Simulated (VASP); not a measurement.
# AlAs in VASP: a series of runs, part 2 of 3

VASP 6.6.1. The steps go on from the part before.

**3. Single point, PBE+D3(BJ) (layers slid over each other)**

INCAR

```
SYSTEM = AlAs
ALGO     = Normal         ! electronic algorithm
DIPOL    = 0.5 0.5 0.365
EDIFF    = 1E-6           ! SCF threshold, eV
ENCUT    = 400            ! plane-wave cutoff, eV
GGA      = PE             ! functional
GGA_COMPAT= .False.      
IDIPOL   = 3            
ISIF     = 2              ! what is computed and relaxed
ISMEAR   = 0              ! smearing method
IVDW     = 12             ! dispersion correction
LASPH    = .True.         ! aspherical terms in the spheres
LCHARG   = .False.        ! write CHGCAR
LDIPOL   = .True.       
LREAL    = .False.        ! projectors in reciprocal space
LWAVE    = .False.        ! write WAVECAR
NBANDS   = 16             ! bands
NELM     = 120            ! most SCF steps
NELMDL   = -8           
PREC     = Accurate       ! precision mode
SIGMA    = 0.05           ! smearing width, eV
```

KPOINTS

```
k-points
0
Gamma
  9 9 1
  0 0 0
```

POSCAR

```
AlAs
1.0
    4.0381638309      0.0000000000      0.0000000000
   -2.0190819154      3.4971524622      0.0000000000
    0.0000000000      0.0000000000     18.4172773539
Al As
2 2
Direct
    0.3333333333      0.6666666667      0.2692384212
    0.1111111111      0.8888888889      0.4863518739
    0.6666666667      0.3333333333      0.2443357894
    0.4444444444      0.5555555556      0.4614492421
```

Potentials or basis: VASP PAW PBE potentials, release 64 (Al, As).

Command:

```console
cat potpaw_PBE.64/Al/POTCAR potpaw_PBE.64/As/POTCAR > POTCAR
mpirun -np 1 vasp_std > vasp.out
```

OUTCAR:

```text
SYSTEM = AlAs
   EDIFF = 1E-6
   ENCUT = 400
   GGA = PE
   ISIF = 2
   ISMEAR = 0
   IVDW = 12
   LASPH = .True.
   LREAL = .False.
   NELM = 120
   NELMDL = -8
   PREC = Accurate
 IVDW          = 12

 ion  position               nearest neighbor table
   1  0.333  0.667  0.269-   3 2.38   3 2.38   3 2.38
   2  0.111  0.889  0.486-   4 2.38   4 2.38   4 2.38
   3  0.667  0.333  0.244-   1 2.38   1 2.38   1 2.38
   4  0.444  0.556  0.461-   2 2.38   2 2.38   2 2.38

  LATTYP: Found a hexagonal cell.
 ALAT       =     4.0381638309
 C/A-ratio  =     4.5608048918

  Lattice vectors:

 A1 = (   4.0381638309,   0.0000000000,   0.0000000000)
 A2 = (  -2.0190819154,   3.4971524622,   0.0000000000)
 A3 = (   0.0000000000,   0.0000000000,  18.4172773539)

Analysis of symmetry for initial positions (statically):
=====================================================================
 Subroutine PRICEL returns:
 Original cell was already a primitive cell.

 Routine SETGRP: Setting up the symmetry group for a
 hexagonal supercell.

 Subroutine GETGRP returns: Found  2 space group operations
[... 179 lines left out ...]
      1     -13.5319      2.00000
      2     -12.4473      2.00000
      3      -5.0503      2.00000
      4      -3.3411      2.00000
      5      -3.1718      2.00000
      6      -3.1669      2.00000
[... 433 lines left out ...]
      3      -7.5311      2.00000
      4      -6.4944      2.00000
      5      -5.4686      2.00000
      6      -4.4149      2.00000
[... 8 lines left out ...]
     15       4.2467      0.00000
     16       4.8568      0.00000

 [... further k-points ...]

------------------------ aborting loop because EDIFF is reached ----------------------------------------

 vacuum level on the upper side and lower side of the slab       (xc-potential included)        -0.901         0.864

 Edisp (eV)   -0.73927

 E8    (eV) :    -0.3330

  FORCE on cell =-STRESS in cart. coord.  units (eV):
  Direction    XX          YY          ZZ          XY          YZ          ZX
  --------------------------------------------------------------------------------------
  -------------------------------------------------------------------------------------
  Total       0.20809     0.15056    -0.79391    -0.04982     0.22545    -0.39049
  in kB       1.28186     0.92748    -4.89054    -0.30690     1.38879    -2.40546
  external pressure =       -0.89 kB  Pullay stress =        0.00 kB

 VOLUME and BASIS-vectors are now :
 -----------------------------------------------------------------------------
  energy-cutoff  :      400.00
  volume of cell :      260.09
      direct lattice vectors                 reciprocal lattice vectors
     4.038163831  0.000000000  0.000000000     0.247637303  0.142973464  0.000000000
    -2.019081915  3.497152462  0.000000000     0.000000000  0.285946927  0.000000000
     0.000000000  0.000000000 18.417277354     0.000000000  0.000000000  0.054296842

 POSITION                                       TOTAL-FORCE (eV/Angst)
 -----------------------------------------------------------------------------------
     -0.00000      2.33143      4.95864         0.016926     -0.009772      0.257367
     -1.34605      3.10858      8.95728         0.050628     -0.029230     -0.022920
      2.01908      1.16572      4.50000         0.088441     -0.051062     -0.035843
      0.67303      1.94286      8.49864        -0.155995      0.090064     -0.198603
 -----------------------------------------------------------------------------------
    total drift:                               -0.000067      0.000039      0.000043

  FREE ENERGIE OF THE ION-ELECTRON SYSTEM (eV)
  ---------------------------------------------------
  free  energy   TOTEN  =       -17.5746294642 eV

  energy  without entropy=      -17.5746294642  energy(sigma->0) =      -17.57462946

 vacuum level on the upper side and lower side of the slab         2.193         4.031
```

OSZICAR:

```text
N       E                     dE             d eps       ncg     rms          rms(c)
DAV:   1     0.628440707812E+02    0.62844E+02   -0.41578E+03   800   0.567E+02
DAV:   2    -0.100862853565E+02   -0.72930E+02   -0.66194E+02  1104   0.111E+02
DAV:   3    -0.175061661515E+02   -0.74199E+01   -0.73357E+01  1112   0.381E+01
[... 17 lines left out ...]
DAV:  21    -0.168353398421E+02   -0.25313E-04   -0.15322E-06   944   0.389E-03    0.125E-03
DAV:  22    -0.168353557151E+02   -0.15873E-04   -0.64852E-07   952   0.242E-03    0.538E-04
DAV:  23    -0.168353587691E+02   -0.30540E-05   -0.14117E-07   752   0.117E-03    0.256E-04
DAV:  24    -0.168353600696E+02   -0.13005E-05   -0.83638E-08   824   0.753E-04    0.194E-04
DAV:  25    -0.168353602736E+02   -0.20393E-06   -0.17872E-08   880   0.356E-04
   1 F= -.17574629E+02 E0= -.17574629E+02  d E =-.417627E-13
```

Wall time 2.7 min (1 thread of Intel Xeon 8481C, shared host); peak memory 0.32 GiB.

Results:

- Free energy: -17.5746 eV
- Largest force: 0.268 eV/Å
- Band gap on the k mesh: 0.84 eV (least direct gap 1.02 eV)
- Dispersion energy per atom: -0.185 eV

Forces on the atoms (eV/Å):
```
Al   0.017 -0.010  0.257
Al   0.051 -0.029 -0.023
As   0.088 -0.051 -0.036
As  -0.156  0.090 -0.199
```

Caveat: the cell differs from its parent crystal (layers slid over each other).

**4. Single point, PBE+D3(BJ) (layers slid over each other)**

INCAR

```
SYSTEM = AlAs
PREC = Accurate
ENCUT = 400
EDIFF = 1E-6
ISMEAR = 0
SIGMA = 0.05
LREAL = .FALSE.
LASPH = .TRUE.
NELM = 120
ALGO = Normal
ISIF = 2
LWAVE = .FALSE.
LCHARG = .FALSE.
LDIPOL = .TRUE.
IDIPOL = 3
DIPOL = 0.5 0.5 0.391
GGA = PE
IVDW = 12
NBANDS = 16
GGA_COMPAT = .FALSE.
NELMDL = -8
```

KPOINTS

```
regular mesh
0
G
  9 9 1
  0 0 0
```

POSCAR

```
AlAs
1.0
    4.0381638309      0.0000000000      0.0000000000
   -2.0190819154      3.4971524622      0.0000000000
    0.0000000000      0.0000000000     18.4172773539
Al As
2 2
Direct
    0.3333333333      0.6666666667      0.2692384212
    0.8888888889      0.1111111111      0.5368479371
    0.6666666667      0.3333333333      0.2443357894
    1.2222222222     -0.2222222222      0.5119453053
```

Potentials or basis: VASP PAW PBE potentials, release 64 (Al, As).

Command:

```console
cat potpaw_PBE.64/Al/POTCAR potpaw_PBE.64/As/POTCAR > POTCAR
mpirun -np 1 vasp_std > vasp.out
```

OUTCAR:

```text
SYSTEM = AlAs
   PREC = Accurate
   ENCUT = 400
   EDIFF = 1E-6
   ISMEAR = 0
   LREAL = .FALSE.
   LASPH = .TRUE.
   NELM = 120
   ISIF = 2
   GGA = PE
   IVDW = 12
   NELMDL = -8
 IVDW          = 12

 ion  position               nearest neighbor table
   1  0.333  0.667  0.269-   3 2.38   3 2.38   3 2.38
   2  0.889  0.111  0.537-   4 2.38   4 2.38   4 2.38
   3  0.667  0.333  0.244-   1 2.38   1 2.38   1 2.38
   4  0.222  0.778  0.512-   2 2.38   2 2.38   2 2.38

  LATTYP: Found a hexagonal cell.
 ALAT       =     4.0381638309
 C/A-ratio  =     4.5608048918

  Lattice vectors:

 A1 = (   4.0381638309,   0.0000000000,   0.0000000000)
 A2 = (  -2.0190819154,   3.4971524622,   0.0000000000)
 A3 = (   0.0000000000,   0.0000000000,  18.4172773539)

Analysis of symmetry for initial positions (statically):
=====================================================================
 Subroutine PRICEL returns:
 Original cell was already a primitive cell.

 Routine SETGRP: Setting up the symmetry group for a
 hexagonal supercell.

 Subroutine GETGRP returns: Found  2 space group operations
 (whereof  2 operations were pure point group operations)
 out of a pool of 24 trial point group operations.

The static configuration has the point symmetry C_1h.

Analysis of symmetry for dynamics (positions and initial velocities):
=====================================================================
 Subroutine PRICEL returns:
 Original cell was already a primitive cell.

 Routine SETGRP: Setting up the symmetry group for a
 hexagonal supercell.

 Subroutine GETGRP returns: Found  2 space group operations
 (whereof  2 operations were pure point group operations)
 out of a pool of 24 trial point group operations.

The dynamic configuration has the point symmetry C_1h.

 Subroutine INISYM returns: Found  2 space group operations
 (whereof  2 operations are pure point group operations),
 and found     1 'primitive' translations
[... 123 lines left out ...]
   GGA     = PE    functional components
   LHFCALC =     F    Hartree Fock is set to
   AEXX    =    0.0000 exact exchange contribution
   IVDW    =    12    specifies the selected vdW correction
   LEPSILON=     F    determine dielectric tensor
   LRPA    =     F    only Hartree local field effects (RPA)
 non-spin polarized calculation
 Gauss-broadening in eV      SIGMA  =   0.05
  energy-cutoff  :      400.00
  volume of cell :      260.09
 maximum number of plane-waves:      4789
   NGX = 13   NGY = 13   NGZ = 61

 number of electron      16.0000000 magnetization

 dipolmoment           0.000000      0.000000     -0.133509 electrons x Angstroem

 Free energy of the ion-electron system (eV)
  ---------------------------------------------------
  ext. energy  EPLUGINS =         0.00000000
  ---------------------------------------------------
  free energy    TOTEN  =       -16.78022935 eV

  energy without entropy =      -16.78022935  energy(sigma->0) =      -16.78022935

 E-fermi :  -1.3773     XC(G=0):  -4.1946

 val. band max:       -1.6293982965   @ k =   0.3333   0.3333   0.0000
 cond. band min:      -0.7061704455   @ k =   0.0000   0.0000   0.0000
 fundamental gap:      0.9232278510
 Fermi energy:        -1.3772967327

 k-point     1 :       0.0000    0.0000    0.0000
  band No.  band energies     occupation
      1     -13.3883      2.00000
      2     -12.4996      2.00000
      3      -4.6502      2.00000
      4      -3.6368      2.00000
      5      -3.0422      2.00000
      6      -3.0400      2.00000
[... 433 lines left out ...]
      3      -7.4061      2.00000
      4      -6.5208      2.00000
      5      -5.3393      2.00000
      6      -4.4552      2.00000
[... 8 lines left out ...]
     15       4.2209      0.00000
     16       4.7478      0.00000

 [... further k-points ...]

------------------------ aborting loop because EDIFF is reached ----------------------------------------

 vacuum level on the upper side and lower side of the slab       (xc-potential included)        -0.999         0.633

 Edisp (eV)   -0.63945

 E8    (eV) :    -0.2847

  FORCE on cell =-STRESS in cart. coord.  units (eV):
  Direction    XX          YY          ZZ          XY          YZ          ZX
  --------------------------------------------------------------------------------------
  -------------------------------------------------------------------------------------
  Total       0.06313     0.08868    -0.58415     0.02213    -0.02158     0.03738
  in kB       0.38889     0.54628    -3.59839     0.13630    -0.13293     0.23024
  external pressure =       -0.89 kB  Pullay stress =        0.00 kB

 VOLUME and BASIS-vectors are now :
 -----------------------------------------------------------------------------
  energy-cutoff  :      400.00
  volume of cell :      260.09
      direct lattice vectors                 reciprocal lattice vectors
     4.038163831  0.000000000  0.000000000     0.247637303  0.142973464  0.000000000
    -2.019081915  3.497152462  0.000000000     0.000000000  0.285946927  0.000000000
     0.000000000  0.000000000 18.417277354     0.000000000  0.000000000  0.054296842

 POSITION                                       TOTAL-FORCE (eV/Angst)
 -----------------------------------------------------------------------------------
     -0.00000      2.33143      4.95864        -0.007330      0.004232      0.092274
      3.36514      0.38857      9.88728        -0.006630      0.003828     -0.037063
      2.01908      1.16572      4.50000        -0.001556      0.000899      0.027294
     -0.67303      2.72001      9.42864         0.015516     -0.008958     -0.082505
 -----------------------------------------------------------------------------------
    total drift:                               -0.000080      0.000046      0.000029

  FREE ENERGIE OF THE ION-ELECTRON SYSTEM (eV)
  ---------------------------------------------------
  free  energy   TOTEN  =       -17.4196773098 eV

  energy  without entropy=      -17.4196773098  energy(sigma->0) =      -17.41967731

 vacuum level on the upper side and lower side of the slab         2.158         3.906
```

OSZICAR:

```text
N       E                     dE             d eps       ncg     rms          rms(c)
DAV:   1     0.611364742869E+02    0.61136E+02   -0.41540E+03   800   0.567E+02
DAV:   2    -0.104605909595E+02   -0.71597E+02   -0.64392E+02  1120   0.111E+02
DAV:   3    -0.174879121704E+02   -0.70273E+01   -0.69405E+01  1120   0.373E+01
[... 15 lines left out ...]
DAV:  19    -0.167801051046E+02   -0.56765E-04   -0.27513E-06  1112   0.690E-03    0.328E-03
DAV:  20    -0.167802034292E+02   -0.98325E-04   -0.62830E-06  1016   0.895E-03    0.144E-03
DAV:  21    -0.167802179446E+02   -0.14515E-04   -0.89678E-07   952   0.303E-03    0.843E-04
DAV:  22    -0.167802285894E+02   -0.10645E-04   -0.43378E-07   904   0.250E-03    0.600E-04
DAV:  23    -0.167802293516E+02   -0.76221E-06   -0.47121E-08   952   0.806E-04
   1 F= -.17419677E+02 E0= -.17419677E+02  d E =-.634266E-14
```

Run time: 2.4 min. Hardware: 1 thread of Intel Xeon 8481C, shared host; peak memory 0.31 GiB.

Results:

```yaml
Free_energy: -17.4197 eV
Largest_force: 0.093 eV/Å
Band_gap_on_the_k_mesh: 0.92 eV (least direct gap 1.26 eV)
Dispersion_energy_per_atom: -0.160 eV
```

Forces in eV/Å, atoms in the order of the input:
```
Al  -0.007  0.004  0.092
Al  -0.007  0.004 -0.037
As  -0.002  0.001  0.027
As   0.016 -0.009 -0.083
```

Caveat: the cell differs from its parent crystal (layers slid over each other).

[end of part 2 of 3]
